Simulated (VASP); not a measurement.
Here is a VASP 6.6.1 calculation.

File INCAR:

```
PREC = Accurate
ENCUT = 520
EDIFF = 1E-6
ISMEAR = -1
SIGMA = 0.02
LREAL = F
LASPH = T
NELM = 60
ALGO = Normal
ISIF = 2
LWAVE = F
LCHARG = T
LDIPOL = T
IDIPOL = 3
DIPOL = 0.5 0.5 0.304
GGA = PS
LELF = T
LVHAR = T
LVACPOTAV = T
NBANDS = 21
```

File KPOINTS:

```
regular mesh
0
Gamma
  12 12 1
```

POSCAR

```
RuIF
1.0
    3.6924767587      0.0000000000      0.0000000000
   -1.8462383794      3.1977786759      0.0000000000
    0.0000000000      0.0000000000     29.5767947488
Ru F I
1 1 1
Direct
    0.0000000000      0.0000000000      0.3078688495
    0.3333333333      0.6666666667      0.3408238628
    0.6666666667      0.3333333333      0.2641851106
```

Potentials or basis: VASP PAW PBE potentials, release 64 (Ru_pv, F, I).

The run is started by

```sh
$ cat potpaw_PBE.64/Ru_pv/POTCAR potpaw_PBE.64/F/POTCAR potpaw_PBE.64/I/POTCAR > POTCAR
$ mpirun -np 1 vasp_std > vasp.out
```

(1) What does it give for the band gap on the k mesh?

(2) Estimate the largest force.

## Answers

(1) 1.03 eV, indirect (least direct gap 1.30 eV).

(2) 0.005 eV/Å.

Caveat: the PAW data sets were made with another functional, which shifts forces and pressure a little; spin-orbit coupling is left out, which moves the levels of the heavy elements.

The PBEsol single point behind this (3 atoms in its input) took 2 min on one MPI rank of AMD EPYC 9R45 (Zen 5). The host was shared with other jobs.
